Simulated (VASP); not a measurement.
Input of a VASP 6.6.1 run:

Contents of INCAR:

```
  ALGO = Normal
  EDIFF = 1E-6
  ENCUT = 600
  GGA_COMPAT = F
  ISIF = 2
  ISMEAR = 1
  LASPH = T
  LCHARG = F
  LREAL = F
  LWAVE = F
  NBANDS = 32
  NELM = 120
  PREC = Accurate
  SIGMA = 0.15
```

File KPOINTS:

```
k-points
0
Gamma
  4 4 4
```

The input POSCAR:

```
Ca3PbN
1.0
    5.9539870000      0.0000000000      0.0000000000
    0.0000000000      5.9539870000      0.0000000000
    0.0000000000      0.0000000000      5.9539870000
Ca Pb N
3 1 1
Direct
    0.5000000000      0.5000000000      0.0000000000
    0.5000000000      0.0000000000      0.5000000000
    0.0000000000      0.5000000000      0.5000000000
    0.5000000000      0.5000000000      0.5000000000
    0.0000000000      0.0000000000      0.0000000000
```

Potentials or basis: VASP PAW LDA potentials, release 64 (Ca_sv, Pb_d, N).

Run with:

```bash
$ cat potpaw_LDA.64/Ca_sv/POTCAR potpaw_LDA.64/Pb_d/POTCAR potpaw_LDA.64/N/POTCAR > POTCAR
$ mpirun -np 1 vasp_std > vasp.out
```

Question: Predict the band gap on the k mesh.

Answer: Zero (an odd number of electrons rules out a gap without spin polarisation).

Question: Predict the pressure.

Answer: -2.6 GPa.

Caveat: spin-orbit coupling is left out, which moves the levels of the heavy elements.

Cost: the LDA single point behind this (5 atoms in its input) took 68 s of wall time on one MPI rank of Intel Xeon 8481C. The host was shared with other jobs, which can slow a run.
